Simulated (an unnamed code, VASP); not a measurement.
# Two plane-wave programs on SnO2

The input INCAR:

```
PREC = Accurate
ENCUT = 600
EDIFF = 1E-6
ISMEAR = -1
SIGMA = 0.02
LREAL = False
LASPH = True
NELM = 80
ALGO = Normal
ISIF = 3
LWAVE = False
LCHARG = False
GGA = CA
IBRION = 2
NSW = 80
EDIFFG = -0.01
```

KPOINTS

```
Automatic mesh
0
Gamma
  6 6 8
```

POSCAR

```
SnO2
1.0
    4.7380000000      0.0000000000      0.0000000000
    0.0000000000      4.7380000000      0.0000000000
    0.0000000000      0.0000000000      3.1865000000
Sn O
2 4
Direct
    0.0000000000      0.0000000000      0.0000000000
    0.5000000000      0.5000000000      0.5000000000
    0.3071000000      0.3071000000      0.0000000000
    0.1929000000      0.8071000000      0.5000000000
    0.6929000000      0.6929000000      0.0000000000
    0.8071000000      0.1929000000      0.5000000000
```

Input for the unnamed code:

```yaml
crystal:
  lattice:
    - [4.738, 0.0, 0.0]
    - [0.0, 4.738, 0.0]
    - [0.0, 0.0, 3.1865]
  atoms:
    - { symbol: Sn, position: [0.0, 0.0, 0.0] }
    - { symbol: Sn, position: [0.5, 0.5, 0.5] }
    - { symbol: O, position: [0.3071, 0.3071, 0.0] }
    - { symbol: O, position: [0.1929, 0.8071, 0.5] }
    - { symbol: O, position: [0.6929, 0.6929, 0.0] }
    - { symbol: O, position: [0.8071, 0.1929, 0.5] }
  symmetry: { tolerance: 0.0003 }
hamiltonian:
  xc: lda
  pseudopotentials: { kind: paw, paw: { folder: soft_1 } }
basis:
  ecutwfc: 420
magnetization:
  spin_polarized: false
scf:
  occupations: { method: fermi_dirac, width: 0.02 }
kpoints:
  mp_grid: { grid: [6, 6, 8], shift: [0, 0, 0] }
output:
  forces: true
  stress: true
  eigenvalues: true
relax:
  max_steps: 60
  cell: {}
```

Alike in both runs: task relaxation of cell and atoms; functional LDA; k mesh 6 × 6 × 8; occupations fermi-dirac, width 0.02 eV; no spin polarisation.

|  | VASP | unnamed code |
| --- | --- | --- |
| version | VASP 6.6.1 | unnamed code |
| potentials or method | VASP PAW LDA potentials, release 64 (Sn_d, O), cutoff 600 eV | PAW plane waves |
| valence electrons in the cell | 52 | 52 |

VASP gave:

| Item | Value |
| --- | --- |
| gap on the k mesh at the Fermi level, each at its own relaxed structure (eV) | 1.15 |
| relaxed volume (Å³/atom) | 11.90 |
| relaxed cell length with the largest relative difference (Å) | 3.195 |

Problem. Estimate the unnamed code's values.

Solution. gap on the k mesh at the Fermi level, each at its own relaxed structure (eV): 1.18; relaxed volume (Å³/atom): 11.84; relaxed cell length with the largest relative difference (Å): 3.189.

LDA's correlation is that of Perdew and Zunger in VASP and of Perdew and Wang (1992) in the unnamed code.

How long it took:

|  | unnamed code | VASP |
| --- | --- | --- |
| wall time | 17 s | not given |
| run on | 2 threads | 1 core |
| processor | Arm Neoverse V2 | Intel Xeon 6975P-C |
| launch command | `dft run input.yaml --threads 2 --pin off --max-ram 5632MiB --backend cpu --events-out ev --progress --plain --runs-dir out` | `mpirun -np 1 vasp_std > vasp.out` |

Each time is that of a single run on a host shared with other jobs, which can slow it. The unnamed code's time covers its whole relaxation, of 7 steps. The unnamed code was a development build. These times show the scale of the cost.
